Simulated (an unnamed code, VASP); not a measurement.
## SnO2: VASP beside the unnamed code

```
Sn O
1.0
     4.50881    0.00000    0.00000
     0.00000    4.93684    0.00000
     0.00000    0.00000    3.19002
Sn O
2 4
Direct
  0.50000 0.50000 0.50000
  0.00000 0.00000 0.00000
  0.30557 0.30657 0.00000
  0.80557 0.19343 0.50000
  0.19443 0.80657 0.50000
  0.69443 0.69343 0.00000
```

Change from the starting cell: strain -0.0450 x Voigt [1, -1, 0, 0, 0, 0], atoms carried along.

Alike in both runs: task single point; functional LDA; k mesh 6 × 6 × 8; occupations gaussian, width 0.05 eV; no spin polarisation.

|  | VASP | unnamed code |
| --- | --- | --- |
| version | VASP 6.6.1 | unnamed code |
| potentials or method | VASP PAW LDA potentials, release 64 (Sn_d, O) | scalar-relativistic, plane waves, PAW |
| plane-wave cutoff (eV) | 520 | 420 |
| valence electrons in the cell | 52 | 52 |

The unnamed code gave:

| Item | Value |
| --- | --- |
| gap on the k mesh at the Fermi level (eV) | 1.13 |
| least direct gap on the mesh (eV) | 1.13 |
| pressure (GPa) | 0.0 |
| traceless stress, the component that is largest in VASP (GPa) | -3.86 |
| rms of the force components (eV/Å) | 0.032 |

**Question.** What did VASP give for the same quantities?

**Answer.** gap on the k mesh at the Fermi level (eV): 1.16; least direct gap on the mesh (eV): 1.16; pressure (GPa): 1.1; traceless stress, the component that is largest in VASP (GPa): -3.93; rms of the force components (eV/Å): 0.028.

LDA's correlation is that of Perdew and Zunger in VASP and of Perdew and Wang (1992) in the unnamed code. Atom by atom the forces differ by 0.010 eV/Å (rms over components).

Time and hardware:

- unnamed code: 17 s of wall time on 1 thread of an Intel Xeon at 2.5 GHz (Skylake/Cascade Lake), started by `dft run input.yaml --threads 1 --pin off --max-ram 2560MiB --backend cpu --events-out ev --progress --plain --runs-dir out`.

Each run was timed once on a shared host, so it is rough. A run may also have computed things that aren't shown. The unnamed code was a development build. These times show the scale of the cost.
